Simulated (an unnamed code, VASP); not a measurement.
## NbSi: VASP beside the unnamed code

The input POSCAR:

```
NbSi
1.0
    3.1564400000      0.0000000000      0.0000000000
    0.0000000000      3.1564400000      0.0000000000
    0.0000000000      0.0000000000      3.1564400000
Nb Si
1 1
Direct
    0.0000000000      0.0000000000      0.0000000000
    0.5000000000      0.5000000000      0.5000000000
```

Contents of INCAR.step1:

```
  ALGO = Normal
  EDIFF = 1E-4
  ENCUT = 600
  GGA = PE
  ISMEAR = -1
  LASPH = T
  LCHARG = F
  LDAU = T
  LDAUJ = 0 0
  LDAUL = 2 -1
  LDAUTYPE = 2
  LDAUU = 6 0
  LMAXMIX = 4
  LREAL = F
  LWAVE = T
  NELM = 150
  PREC = Accurate
  SIGMA = 0.05
```

Contents of INCAR.step2:

```
  ALGO = Normal
  EDIFF = 1E-7
  EDIFFG = -0.01
  ENCUT = 600
  IBRION = 2
  ISIF = 3
  ISMEAR = -1
  ISTART = 1
  LASPH = T
  LCHARG = F
  LDAU = T
  LDAUJ = 0 0
  LDAUL = 2 -1
  LDAUPRINT = 1
  LDAUTYPE = 2
  LDAUU = 6 0
  LMAXMIX = 4
  LMIXTAU = T
  LREAL = F
  LWAVE = F
  METAGGA = R2SCAN
  NELM = 150
  NSW = 60
  PREC = Accurate
  SIGMA = 0.05
```

Contents of KPOINTS:

```
k-points
0
Gamma
  8 8 8
```

File input.yaml:

```yaml
crystal:
  lattice:
    - [3.15644, 0.0, 0.0]
    - [0.0, 3.15644, 0.0]
    - [0.0, 0.0, 3.15644]
  atoms:
    - { symbol: Nb, position: [0.0, 0.0, 0.0] }
    - { symbol: Si, position: [0.5, 0.5, 0.5] }
hamiltonian:
  xc: r2scan
  pseudopotentials: { kind: paw }
  hubbard: { sites: [{ species: Nb, l: d, u_eff: 6.0 }] }
kpoints:
  mp_grid: { grid: [8, 8, 8] }
scf:
  occupations: { method: fermi_dirac, width: 0.05 }
output:
  forces: true
  stress: true
  eigenvalues: true
relax:
  f_tol: 0.01
  max_steps: 40
  cell: { stress_tol: 0.05 }
```

Alike in both runs: task relaxation of cell and atoms; functional r2SCAN; k mesh 8 × 8 × 8; occupations fermi-dirac, width 0.05 eV; no spin polarisation; Hubbard terms Nb d U = 6.0 eV.

```csv
,VASP,unnamed code
version,VASP 6.6.1,unnamed code
potentials or method,"VASP PAW PBE potentials, release 64 (Nb_sv, Si)",unnamed-code PAW
plane-wave cutoff (eV),600,500
valence electrons in the cell,17,17
```

```tsv
	VASP	unnamed code	unnamed code less VASP
gap on the k mesh at the Fermi level, each at its own relaxed structure (eV)	none	none	-
relaxed volume (Å³/atom)	16.45	16.14	-0.312
relaxed length of the cell vector where the two differ most in proportion (Å)	3.204	3.184	-0.0204
```

VASP's potentials were made for PBE, not for r2SCAN. The programs project onto different local orbitals, so the same U acts differently, and such runs can settle in different states. A gap of «none» marks a metal or a gap that the smearing closes.

Noted on the unnamed code's run: the plane-wave basis is chosen anew once the cell has moved, so the energies of steps on either side of that aren't comparable.

How long it took:

|  | VASP | unnamed code |
| --- | --- | --- |
| wall time | not given | 6.2 s |
| run on | 1 core | 2 threads |
| processor | Intel Xeon Platinum 8488C (Sapphire Rapids) | Arm Neoverse V2 |
| launch command | `mpirun -np 1 vasp_std > vasp.out` | `dft run input.yaml --threads 2 --pin off --max-ram 5632MiB --backend cpu --events-out ev --progress --plain --runs-dir out` |

Each time is that of a single run on a host shared with other jobs, which can slow it. The unnamed code's time covers its whole relaxation, of 5 steps. The unnamed code was a development build. These times show the scale of the cost.
